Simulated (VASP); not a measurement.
A run of VASP 6.6.1:

INCAR

```
  PREC = Accurate
  ENCUT = 500
  EDIFF = 1E-6
  ISMEAR = 0
  SIGMA = 0.1
  LREAL = F
  LASPH = T
  NELM = 120
  ALGO = Normal
  ISIF = 2
  LWAVE = F
  LCHARG = T
  GGA = PS
  LELF = T
  LVHAR = T
  NBANDS = 11
  GGA_COMPAT = F
```

KPOINTS

```
regular mesh
0
Gamma
  10 10 10
```

File POSCAR:

```
Ba
1.0
    3.8343485112      0.0655042373      0.0655042373
    0.0655042373      3.8239665598     -0.0783543508
    0.0655042373     -0.0783543508      3.8239665598
Ba
1
Direct
    0.0000000000      0.0000000000      0.0000000000
```

Potentials or basis: VASP PAW PBE potentials, release 64 (Ba_sv).

Launch:

```bash
$ cat potpaw_PBE.64/Ba_sv/POTCAR > POTCAR
$ mpirun -np 1 vasp_std > vasp.out
```

Hardware: 1 thread of Intel Xeon 8481C (shared host).

Problem. Estimate the wall time of this run.

Solution. Wall time 83 s on 1 thread of Intel Xeon 8481C, with other jobs on the host, peak memory 0.28 GiB. Counts: scf iterations 9, k points 282.
